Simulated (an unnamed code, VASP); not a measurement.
**One calculation of Co, two programs**

```xyz
3
Lattice="3.9701 0.0000 0.0000 -1.9851 3.4382 0.0000 0.0000 0.0000 2.4337" Properties=species:S:1:pos:R:3 pbc="T T T"
Co    0.0000    0.0000    0.0000
Co    0.0000    2.2922    1.2168
Co    1.9851    1.1461    1.2168
```

Alike in both runs: task relaxation of cell and atoms; functional LDA; k mesh 9 × 9 × 13; occupations fermi-dirac, width 0.1 eV; no spin polarisation.

```csv
,VASP,unnamed code
version,VASP 6.6.1,unnamed code
potentials or method,"VASP PAW LDA potentials, release 64 (Co), cutoff 600 eV","plane waves (420 eV) with PAW, scalar-relativistic"
valence electrons in the cell,27,51
```

VASP gave:

- relaxed volume (Å³/atom): 9.79
- relaxed cell length with the largest relative difference (Å): 2.333

Question: What did the unnamed code give for the same quantities?

Answer: Relaxed volume (Å³/atom): 9.82; relaxed cell length with the largest relative difference (Å): 2.336.

LDA's correlation is that of Perdew and Zunger in VASP and of Perdew and Wang (1992) in the unnamed code. VASP's potentials hold 27 valence electrons a cell and the unnamed code's 51, so a difference there can come from the potentials and not from the codes.

How long it took:

- unnamed code: 12 s of wall time on 2 threads of an Arm Neoverse V2.

Each time is that of a single run on a shared host, so it is rough. The unnamed code's time covers its whole relaxation, of 7 steps. The unnamed code was a development build. These times show the scale of the cost.
